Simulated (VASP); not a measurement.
# Al3BiO3 (Pm-3m) in VASP: a series of runs

Runs on Al3BiO3. Level: PBE. Tasks: single point, relaxation of cell and atoms.

Everything below comes from runs of VASP 6.6.1. Logs are shortened: lines on timing, memory, paths and dates and some standing lists are left out, and cuts for length are marked.

## (1) The cell of the first run

It takes space group Pm-3m (No. 221, cubic). The conventional cell has a = 4.771 Å, b = 4.771 Å, c = 4.771 Å, α = 90.00°, β = 90.00°, γ = 90.00°. Within 3.2 Å of Al (site symmetry 4/mmm) lie 4 O at 2.39 Å. Bi (site symmetry m-3m) has 6 O at 2.39 Å within 3.2 Å. O (site symmetry 4/mmm) has 4 Al at 2.39 Å and 2 Bi at 2.39 Å within 3.2 Å.

The cell was generated, and may not be a known phase.

## (2) Single point, PBE

Contents of INCAR:

```
SYSTEM = Al3BiO3
  PREC = Accurate
  ENCUT = 600
  EDIFF = 1E-6
  ISMEAR = 0
  SIGMA = 0.15
  LREAL = .False.
  LASPH = .True.
  NELM = 120
  ALGO = Normal
  ISIF = 2
  LWAVE = .False.
  LCHARG = .False.
  GGA = PE
  NBANDS = 30
  GGA_COMPAT = .False.
```

Contents of KPOINTS:

```
Automatic mesh
0
Gamma
  3 3 3
  0 0 0
```

Contents of POSCAR:

```
Al3BiO3
1.0
    4.7714829681      0.0000000000      0.0000000000
    0.0000000000      4.7714829681      0.0000000000
    0.0000000000      0.0000000000      4.7714829681
Al Bi O
3 1 3
Direct
    0.0000000000      0.5000000000      0.5000000000
    0.5000000000      0.0000000000      0.5000000000
    0.5000000000      0.5000000000      0.0000000000
    0.0000000000      0.0000000000      0.0000000000
    0.5000000000      0.0000000000      0.0000000000
    0.0000000000      0.5000000000      0.0000000000
    0.0000000000      0.0000000000      0.5000000000
```

Potentials or basis: VASP PAW PBE potentials, release 64 (Al, Bi_d, O).

Command:

```bash
cat potpaw_PBE.64/Al/POTCAR potpaw_PBE.64/Bi_d/POTCAR potpaw_PBE.64/O/POTCAR > POTCAR
mpirun -np 1 vasp_std > vasp.out
```

OUTCAR:

```text
SYSTEM = Al3BiO3
   PREC = Accurate
   ENCUT = 600
   EDIFF = 1E-6
   ISMEAR = 0
   LREAL = .False.
   LASPH = .True.
   NELM = 120
   ISIF = 2
   GGA = PE

 ion  position               nearest neighbor table
   1  0.000  0.500  0.500-   6 2.39   7 2.39   6 2.39   7 2.39   4 3.37   4 3.37   4 3.37   4 3.37

   2  0.500  0.000  0.500-   5 2.39   7 2.39   5 2.39   7 2.39   4 3.37   4 3.37   4 3.37   4 3.37

   3  0.500  0.500  0.000-   5 2.39   6 2.39   5 2.39   6 2.39   4 3.37   4 3.37   4 3.37   4 3.37

   4  0.000  0.000  0.000-   5 2.39   6 2.39   7 2.39   7 2.39   6 2.39   5 2.39   1 3.37   2 3.37
                             1 3.37   1 3.37   3 3.37   2 3.37   1 3.37   2 3.37   3 3.37   3 3.37
   5  0.500  0.000  0.000-   2 2.39   3 2.39   4 2.39   2 2.39   3 2.39   4 2.39
   6  0.000  0.500  0.000-   1 2.39   3 2.39   4 2.39   1 2.39   4 2.39   3 2.39
   7  0.000  0.000  0.500-   1 2.39   2 2.39   4 2.39   4 2.39   1 2.39   2 2.39

  LATTYP: Found a simple cubic cell.
 ALAT       =     4.7714829681

  Lattice vectors:

 A1 = (   4.7714829681,   0.0000000000,   0.0000000000)
 A2 = (   0.0000000000,   4.7714829681,   0.0000000000)
 A3 = (   0.0000000000,   0.0000000000,   4.7714829681)

Analysis of symmetry for initial positions (statically):
=====================================================================
 Subroutine PRICEL returns:
 Original cell was already a primitive cell.

 Routine SETGRP: Setting up the symmetry group for a
 simple cubic supercell.

 Subroutine GETGRP returns: Found 48 space group operations
 (whereof 48 operations were pure point group operations)
 out of a pool of 48 trial point group operations.

The static configuration has the point symmetry O_h .

Analysis of symmetry for dynamics (positions and initial velocities):
=====================================================================
 Subroutine PRICEL returns:
 Original cell was already a primitive cell.

 Routine SETGRP: Setting up the symmetry group for a
 simple cubic supercell.

 Subroutine GETGRP returns: Found 48 space group operations
 (whereof 48 operations were pure point group operations)
 out of a pool of 48 trial point group operations.

The dynamic configuration has the point symmetry O_h .

 Subroutine INISYM returns: Found 48 space group operations
 (whereof 48 operations are pure point group operations),
 and found     1 'primitive' translations

----------------------------------------------------------------------------------------

                                     Primitive cell

  volume of cell :     108.6326

  direct lattice vectors                    reciprocal lattice vectors
     4.771482968  0.000000000  0.000000000     0.209578449  0.000000000  0.000000000
     0.000000000  4.771482968  0.000000000     0.000000000  0.209578449  0.000000000
     0.000000000  0.000000000  4.771482968     0.000000000  0.000000000  0.209578449

  length of vectors
     4.771482968  4.771482968  4.771482968     0.209578449  0.209578449  0.209578449

  position of ions in fractional coordinates (direct lattice)
     0.000000000  0.500000000  0.500000000
     0.500000000  0.000000000  0.500000000
     0.500000000  0.500000000  0.000000000
     0.000000000  0.000000000  0.000000000
     0.500000000  0.000000000  0.000000000
     0.000000000  0.500000000  0.000000000
     0.000000000  0.000000000  0.500000000

  ion indices of the primitive-cell ions
   primitive index   ion index
                 1           1
                 2           2
                 3           3
                 4           4
                 5           5
                 6           6
                 7           7

----------------------------------------------------------------------------------------

 KPOINTS: Automatic mesh

Automatic generation of k-mesh.
 Grid dimensions read from file:
 generate k-points for:    3    3    3

 Generating k-lattice:

  Cartesian coordinates                     Fractional coordinates (reciprocal lattice)
     0.069859483  0.000000000  0.000000000     0.333333333  0.000000000  0.000000000
     0.000000000  0.069859483  0.000000000     0.000000000  0.333333333  0.000000000
     0.000000000  0.000000000  0.069859483     0.000000000  0.000000000  0.333333333

  Length of vectors
     0.069859483  0.069859483  0.069859483

  Shift w.r.t. Gamma in fractional coordinates (k-lattice)
     0.000000000  0.000000000  0.000000000

 Subroutine IBZKPT returns following result:
 ===========================================

 Found      4 irreducible k-points:

 Following reciprocal coordinates:
            Coordinates               Weight
  0.000000  0.000000  0.000000      1.000000
  0.333333  0.000000  0.000000      6.000000
  0.333333  0.333333  0.000000     12.000000
  0.333333  0.333333  0.333333      8.000000
   k-points           NKPTS =      4   k-points in BZ     NKDIM =      4   number of bands    NBANDS=     30
   number of dos      NEDOS =    301   number of ions     NIONS =      7
   total plane-waves  NPLWV =  64000
   dimension x,y,z NGX =    40 NGY =   40 NGZ =   40
   dimension x,y,z NGXF=    80 NGYF=   80 NGZF=   80
   ions per type =               3   1   3
   NGX,Y,Z   is equivalent  to a cutoff of  13.94, 13.94, 13.94 a.u.
   NGXF,Y,Z  is equivalent  to a cutoff of  27.87, 27.87, 27.87 a.u.
 SYSTEM =  Al3BiO3
   PREC   = accura    normal or accurate (medium, high low for compatibility)
   ISTART =      0    job   : 0-new  1-cont  2-samecut
   ICHARG =      2    charge: 1-file 2-atom 10-const
   ISPIN  =      1    spin polarized calculation?
   LNONCOLLINEAR =      F non collinear calculations
   LSORBIT =      F    spin-orbit coupling
   LASPH  =      T    aspherical Exc in radial PAW
   ENCUT  =  600.0 eV  44.10 Ry    6.64 a.u.   9.53  9.53  9.53*2*pi/ulx,y,z
   NELM   =    120;   NELMIN=  2; NELMDL= -5     # of ELM steps
   EDIFF  = 0.1E-05   stopping-criterion for ELM
   LREAL  =      F    real-space projection
   EDIFFG = 0.1E-04   stopping-criterion for IOM
   NSW    =      0    number of steps for IOM
   IBRION =     -1    ionic relax: 0-MD 1-quasi-New 2-CG
   NFREE  =      0    steps in history (QN), initial steepest desc. (CG)
   ISIF   =      2    stress and relaxation
   ISYM   =      2    0-nonsym 1-usesym 2-fastsym
   POTIM  = 0.5000    time-step for ionic-motion
   TEBEG  =    0.0;   TEEND  =   0.0 temperature during run
   PSTRESS=    0.0 pullay stress
   NELECT =      42.0000    total number of electrons
   NUPDOWN=      -1.0000    fix difference up-down
   EMIN   =  10.00;   EMAX   =-10.00  energy-range for DOS
   EFERMI =   0.00;   METHOD = LEGACY
   ISMEAR =     0;   SIGMA  =   0.15  broadening in eV -4-tet -1-fermi 0-gaus
   EFERMI_NEDOS =   21; number of points for ismear=-14 and -15
   IALGO  =     38    algorithm
   IMIX   =      4    mixing-type and parameters
     AMIX     =   0.40;   BMIX     =  1.00
     AMIX_MAG =   1.60;   BMIX_MAG =  1.00
  volume/ion in A,a.u.               =      15.52       104.73
  Fermi-wavevector in a.u.,A,eV,Ry     =   1.192627  2.253738 19.352363  1.422359
  Thomas-Fermi vector in A             =   2.328660
   LORBIT       =      0    0 simple, 1 ext, 2 COOP (PROOUT), +10 PAW based schemes
   GGA     = PE    functional components
   LHFCALC =     F    Hartree Fock is set to
   AEXX    =    0.0000 exact exchange contribution
   IVDW    =     0    specifies the selected vdW correction
   LEPSILON=     F    determine dielectric tensor
   LRPA    =     F    only Hartree local field effects (RPA)
 non-spin polarized calculation
 Gauss-broadening in eV      SIGMA  =   0.15
  energy-cutoff  :      600.00
  volume of cell :      108.63
 maximum number of plane-waves:      3695
 NGX is ok and might be reduce to    40

 number of electron      42.0000018 magnetization

 Free energy of the ion-electron system (eV)
  ---------------------------------------------------
  ext. energy  EPLUGINS =         0.00000000
  ---------------------------------------------------
  free energy    TOTEN  =       -34.10037184 eV

  energy without entropy =      -34.07449223  energy(sigma->0) =      -34.08743203

 E-fermi :   7.1802     XC(G=0): -10.2845

 val. band max:        7.0582279778   @ k =   0.3333   0.3333   0.3333
 cond. band min:       7.6371723267   @ k =   0.3333   0.0000   0.0000
 fundamental gap:      0.5789443490
 Fermi energy:         7.1802393633

 k-point     1 :       0.0000    0.0000    0.0000
  band No.  band energies     occupation
      1     -16.9108      2.00000
      2     -16.9108      2.00000
      3     -16.7485      2.00000
      4     -16.7485      2.00000
      5     -16.7485      2.00000
      6     -12.9621      2.00000
[... 22 lines left out ...]
     29      12.2078      0.00000
     30      12.2078      0.00000

 k-point     2 :       0.3333    0.0000    0.0000
  band No.  band energies     occupation
      1     -16.9102      2.00000
      2     -16.8456      2.00000
      3     -16.7512      2.00000
      4     -16.7512      2.00000
      5     -16.7484      2.00000
      6     -12.7153      2.00000
[... 22 lines left out ...]
     29      12.7532      0.00000
     30      13.0426      0.00000

 k-point     3 :       0.3333    0.3333    0.0000
  band No.  band energies     occupation
      1     -16.8786      2.00000
      2     -16.8090      2.00000
      3     -16.7541      2.00000
      4     -16.7511      2.00000
      5     -16.7510      2.00000
      6     -12.5085      2.00000
[... 22 lines left out ...]
     29      11.9216      0.00000
     30      12.4645      0.00000

 k-point     4 :       0.3333    0.3333    0.3333
  band No.  band energies     occupation
      1     -16.8088      2.00000
      2     -16.8088      2.00000
      3     -16.7540      2.00000
      4     -16.7540      2.00000
      5     -16.7540      2.00000
      6     -12.3650      2.00000
[... 22 lines left out ...]
     29      12.4342      0.00000
     30      12.4342      0.00000

------------------------ aborting loop because EDIFF is reached ----------------------------------------

  FORCE on cell =-STRESS in cart. coord.  units (eV):
  Direction    XX          YY          ZZ          XY          YZ          ZX
  --------------------------------------------------------------------------------------
  -------------------------------------------------------------------------------------
  Total       -0.1293662     -0.1293662     -0.1293662     -0.0000000      0.0000000     -0.0000000
  in kB       -1.9079685     -1.9079685     -1.9079685     -0.0000000      0.0000000     -0.0000000
  external PRESSURE =      -1.9079685 kB  Pullay stress =       0.0000000 kB

 VOLUME and BASIS-vectors are now :
 -----------------------------------------------------------------------------
  energy-cutoff  :      600.00
  volume of cell :      108.63
      direct lattice vectors                 reciprocal lattice vectors
     4.771482968  0.000000000  0.000000000     0.209578449  0.000000000  0.000000000
     0.000000000  4.771482968  0.000000000     0.000000000  0.209578449  0.000000000
     0.000000000  0.000000000  4.771482968     0.000000000  0.000000000  0.209578449

 POSITION                                       TOTAL-FORCE (eV/Angst)
 -----------------------------------------------------------------------------------
      0.00000      2.38574      2.38574         0.000000      0.000000      0.000000
      2.38574      0.00000      2.38574         0.000000      0.000000      0.000000
      2.38574      2.38574      0.00000         0.000000      0.000000      0.000000
      0.00000      0.00000      0.00000         0.000000      0.000000      0.000000
      2.38574      0.00000      0.00000         0.000000      0.000000      0.000000
      0.00000      2.38574      0.00000         0.000000      0.000000      0.000000
      0.00000      0.00000      2.38574         0.000000      0.000000      0.000000
 -----------------------------------------------------------------------------------
    total drift:                               -0.000000      0.000000     -0.000000

  FREE ENERGIE OF THE ION-ELECTRON SYSTEM (eV)
  ---------------------------------------------------
  free  energy   TOTEN  =       -34.1003718361 eV

  energy  without entropy=      -34.0744922251  energy(sigma->0) =      -34.08743203
```

It used 18 s of CPU time on 1 thread of Intel(R) Xeon(R) Processor (Emerald Rapids) (shared host).

Results:

* Free energy: -34.1004 eV
* Pressure: -0.2 GPa
* Band gap on the k mesh: zero (bands 21 and 22 overlap by 0.58 eV)

Caveat: the k points lie up to 0.44 Å⁻¹ apart, too coarse for converged energies and pressures of a metal; spin-orbit coupling is left out, which moves the levels of the heavy elements.

## (3) Single point, PBE

This run uses another cell than the first one, of 16.03 Å³/atom.

Contents of INCAR:

```
ALGO = Normal
EDIFF = 1E-6
ENCUT = 600
GGA = PE
GGA_COMPAT = False
ISIF = 2
ISMEAR = 0
LASPH = True
LCHARG = True
LELF = True
LREAL = False
LVHAR = True
LWAVE = False
NBANDS = 30
NELM = 120
PREC = Accurate
SIGMA = 0.15
```

Contents of KPOINTS:

```
k-points
0
Gamma
  3 3 3
```

Contents of POSCAR:

```
Al3BiO3
1.0
    4.8237293042      0.0000000000      0.0000000000
    0.0000000000      4.8237293042      0.0000000000
    0.0000000000      0.0000000000      4.8237293042
Al Bi O
3 1 3
Direct
    0.5000000000      0.0000000000      0.0000000000
    0.0000000000      0.5000000000      0.0000000000
    0.0000000000      0.0000000000      0.5000000000
    0.0000000000      0.0000000000      0.0000000000
    0.0000000000      0.5000000000      0.5000000000
    0.5000000000      0.0000000000      0.5000000000
    0.5000000000      0.5000000000      0.0000000000
```

Potentials or basis: VASP PAW PBE potentials, release 64 (Al, Bi_d, O).

Command:

```bash
cat potpaw_PBE.64/Al/POTCAR potpaw_PBE.64/Bi_d/POTCAR potpaw_PBE.64/O/POTCAR > POTCAR
mpirun -np 1 vasp_std > vasp.out
```

OUTCAR:

```text
EDIFF = 1E-6
   ENCUT = 600
   GGA = PE
   ISIF = 2
   ISMEAR = 0
   LASPH = True
   LREAL = False
   NELM = 120
   PREC = Accurate

 ion  position               nearest neighbor table
   1  0.500  0.000  0.000-   4 2.41   6 2.41   7 2.41   6 2.41   7 2.41   4 2.41
   2  0.000  0.500  0.000-   4 2.41   5 2.41   7 2.41   5 2.41   4 2.41   7 2.41
   3  0.000  0.000  0.500-   4 2.41   5 2.41   6 2.41   4 2.41   5 2.41   6 2.41
   4  0.000  0.000  0.000-   1 2.41   2 2.41   3 2.41   3 2.41   2 2.41   1 2.41
   5  0.000  0.500  0.500-   2 2.41   3 2.41   2 2.41   3 2.41
[... 321 lines left out ...]
  Total       -0.0692281     -0.0692281     -0.0692281     -0.0000000      0.0000000     -0.0000000
  in kB       -0.9881991     -0.9881991     -0.9881991     -0.0000000      0.0000000     -0.0000000
  external PRESSURE =      -0.9881991 kB  Pullay stress =       0.0000000 kB

 VOLUME and BASIS-vectors are now :
 -----------------------------------------------------------------------------
  energy-cutoff  :      600.00
  volume of cell :      112.24
      direct lattice vectors                 reciprocal lattice vectors
     4.823729304  0.000000000  0.000000000     0.207308482  0.000000000  0.000000000
     0.000000000  4.823729304  0.000000000     0.000000000  0.207308482  0.000000000
     0.000000000  0.000000000  4.823729304     0.000000000  0.000000000  0.207308482

 POSITION                                       TOTAL-FORCE (eV/Angst)
 -----------------------------------------------------------------------------------
      2.41186      0.00000      0.00000         0.000000      0.000000      0.000000
      0.00000      2.41186      0.00000         0.000000      0.000000      0.000000
      0.00000      0.00000      2.41186         0.000000      0.000000      0.000000
      0.00000      0.00000      0.00000         0.000000      0.000000      0.000000
      0.00000      2.41186      2.41186         0.000000      0.000000      0.000000
      2.41186      0.00000      2.41186         0.000000      0.000000      0.000000
      2.41186      2.41186      0.00000         0.000000      0.000000      0.000000
 -----------------------------------------------------------------------------------
    total drift:                                0.000000      0.000000     -0.000000

  FREE ENERGIE OF THE ION-ELECTRON SYSTEM (eV)
  ---------------------------------------------------
  free  energy   TOTEN  =       -30.6807458768 eV

  energy  without entropy=      -30.6504137125  energy(sigma->0) =      -30.66557979
```

Run time: 18 s. Hardware: 1 thread of Intel Xeon 8481C, shared host; peak memory 0.24 GiB.

Results:

- Free energy: -30.6807 eV
- Pressure: -0.1 GPa
- Band gap on the k mesh: zero (bands 21 and 22 overlap by 0.07 eV)

Levels at points of the mesh, in eV from the Fermi level:
```tsv
k point	band 17	band 18	band 19	band 20	band 21	band 22	band 23	band 24	band 25	band 26
(0.00, 0.00, 0.00)	-1.12	-1.12	-0.77	-0.77	-0.21	-0.21	-0.21	1.44	5.40	5.40
```

Caveat: the k points lie up to 0.43 Å⁻¹ apart; spin-orbit coupling is left out, which moves the levels of the heavy elements.

(Part 1 of 2 ends here.)

The gap in the log of VASP goes by the Fermi energy; the results here count the filled bands.